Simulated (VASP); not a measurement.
Here is a VASP 6.6.1 calculation.

File INCAR:

```
SYSTEM = ScHO2
PREC = Accurate ; ENCUT = 600
EDIFF = 1E-6 ; ISMEAR = 0
SIGMA = 0.01 ; LREAL = .False.
LASPH = .True. ; NELM = 120
ALGO = Normal ; ISIF = 2
LWAVE = .False. ; LCHARG = .False.
GGA = PS ; NBANDS = 20
GGA_COMPAT = .False.
```

KPOINTS

```
Automatic mesh
0
Gamma
  6 6 6
  0 0 0
```

The input POSCAR:

```
ScHO2
1.0
    1.5896468333      0.9177843333      4.5309200000
   -1.5896468333      0.9177843333      4.5309200000
    0.0000000000     -1.8355686667      4.5309200000
Sc H O
1 1 2
Direct
    0.0000000000      0.0000000000      0.0000000000
    0.5000000000      0.5000000000      0.5000000000
    0.5897000000      0.5897000000      0.5897000000
    0.4103000000      0.4103000000      0.4103000000
```

Potentials or basis: VASP PAW PBE potentials, release 64 (Sc_sv, H, O).

The run is started by

```sh
$ cat potpaw_PBE.64/Sc_sv/POTCAR potpaw_PBE.64/H/POTCAR potpaw_PBE.64/O/POTCAR > POTCAR
$ mpirun -np 1 vasp_std > vasp.out
```

Question: What does it give for the pressure?

Answer: 0.2 GPa.

Question: Estimate the band gap on the k mesh.

Answer: 4.07 eV (least direct gap 4.48 eV).

Question: Estimate the largest force.

Answer: 0.112 eV/Å.

Stress tensor (GPa, compression positive):
```
 1.74  0.00  0.00
 0.00  1.74  0.00
 0.00  0.00 -2.81
```

Caveat: the PAW data sets were made with another functional, which shifts forces and pressure a little. A k mesh can miss the band edges.

Timing: the PBEsol single point behind this (4 atoms in its input) took 79 s on one MPI rank of Intel Xeon (Emerald Rapids). The host was shared with other jobs.
